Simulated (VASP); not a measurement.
Input of a VASP 6.6.1 run:

The input INCAR:

```
ALGO     = Normal         # electronic algorithm
EDIFF    = 1E-6           # SCF threshold, eV
ENCUT    = 520            # plane-wave cutoff, eV
GGA      = PE             # functional
ISIF     = 2              # what is computed and relaxed
ISMEAR   = -1             # smearing method
LASPH    = True           # aspherical terms in the spheres
LCHARG   = True           # write CHGCAR
LELF     = True           # ELF
LREAL    = Auto         
LVHAR    = True         
LWAVE    = False          # write WAVECAR
NBANDS   = 168            # bands
NELECT   = 290.0        
NELM     = 80             # most SCF steps
PREC     = Accurate       # precision mode
SIGMA    = 0.01           # smearing width, eV
```

The input KPOINTS:

```
Automatic mesh
0
Gamma
  1 1 1
  0.25 0.25 0.25
```

POSCAR

```
LiCd16Se16
1.0
    8.6804733300      0.0000000000      0.0000000000
   -4.3402366600      7.5175104200      0.0000000000
    0.0000000000      0.0000000000     14.1556764200
Cd Se Li
16 16 1
Direct
    0.3377396485      0.1640456655      0.2502880749
    0.1626040335      0.3349513149      0.5006653719
    0.3426835599      0.1644738658      0.7456996534
    0.1654633547      0.3445780392      1.0064710846
    0.3374552910      0.6630188349      0.2550407266
    0.1643466320      0.8363363200      0.4993314194
    0.3384029270      0.6617271839      0.7479855915
    0.1701385879      0.8305741730      1.0068205557
    0.8362190001      0.1647838088      0.2510044660
    0.6628493125      0.3374050528      0.4913712912
    0.8282536316      0.1714741887      0.7445387763
    0.6601261012      0.3401733895      0.9992817426
    0.8365770539      0.6631377572      0.2503118816
    0.6656068200      0.8375103789      0.5007372866
    0.8358956106      0.6571792687      0.7456857367
    0.6559321482      0.8345640577      1.0066512950
    0.3290139922      0.1672971409      0.4388174620
    0.1691497410      0.3327334264      0.1921398822
    0.3231293190      0.1631598670      0.9377381629
    0.1651767861      0.3271242556      0.6918215498
    0.3329229152      0.6679249804      0.4435297059
    0.1700906867      0.8308384892      0.1924036633
    0.3331846232      0.6676433712      0.9373023659
    0.1695190314      0.8310994799      0.6898816214
    0.8321039434      0.1683571993      0.4396416544
    0.6688080198      0.3323436697      0.1866398978
    0.8329367429      0.1673323919      0.9376489407
    0.6658131163      0.3343356856      0.6826416989
    0.8335342547      0.6715886933      0.4388758838
    0.6682069128      0.8319883380      0.1922432330
    0.8378910507      0.6775812357      0.9378584679
    0.6733198838      0.8348414102      0.6918628054
   -0.0062568612      0.0061626785     -0.1345160728
```

Potentials or basis: VASP PAW PBE potentials, release 64 (Cd, Se, Li_sv).

The run is started by

```sh
$ cat potpaw_PBE.64/Cd/POTCAR potpaw_PBE.64/Se/POTCAR potpaw_PBE.64/Li_sv/POTCAR > POTCAR
$ mpirun -np 1 vasp_std > vasp.out
```

What does it give for the largest force?

0.115 eV/Å.

Forces on the atoms (eV/Å):
```
Cd  -0.081  0.050 -0.007
Cd   0.080 -0.044  0.015
Cd  -0.078  0.058  0.018
Cd   0.080 -0.025  0.014
Cd  -0.078  0.056  0.009
Cd   0.078 -0.039  0.002
Cd  -0.078  0.052  0.003
Cd   0.078 -0.036 -0.008
Cd  -0.066  0.045 -0.004
Cd   0.080 -0.037 -0.007
Cd  -0.084  0.055 -0.009
Cd   0.102 -0.053  0.006
Cd  -0.076  0.056 -0.005
Cd   0.081 -0.032  0.013
Cd  -0.083  0.052  0.024
Cd   0.066 -0.048  0.011
Se  -0.059  0.039  0.006
Se   0.055 -0.042 -0.013
Se  -0.063  0.053  0.009
Se   0.061 -0.038 -0.026
Se  -0.065  0.026 -0.023
Se   0.069 -0.049  0.017
Se  -0.057  0.025 -0.003
Se   0.061 -0.046  0.005
Se  -0.063  0.027 -0.009
Se   0.053 -0.038 -0.006
Se  -0.083  0.042  0.019
Se   0.062 -0.043 -0.010
Se  -0.062  0.025  0.006
Se   0.055 -0.038 -0.009
Se  -0.090  0.010  0.000
Se   0.060 -0.041 -0.024
Li   0.044 -0.023 -0.015
```

Caveat: the cell carries a net charge on a neutralising background, which shifts energy and pressure.

The PBE single point behind this (33 atoms in its input) took 40 min (wall time) on one MPI rank of Intel Xeon Platinum 8259CL (Skylake/Cascade Lake). The host was shared with other jobs.
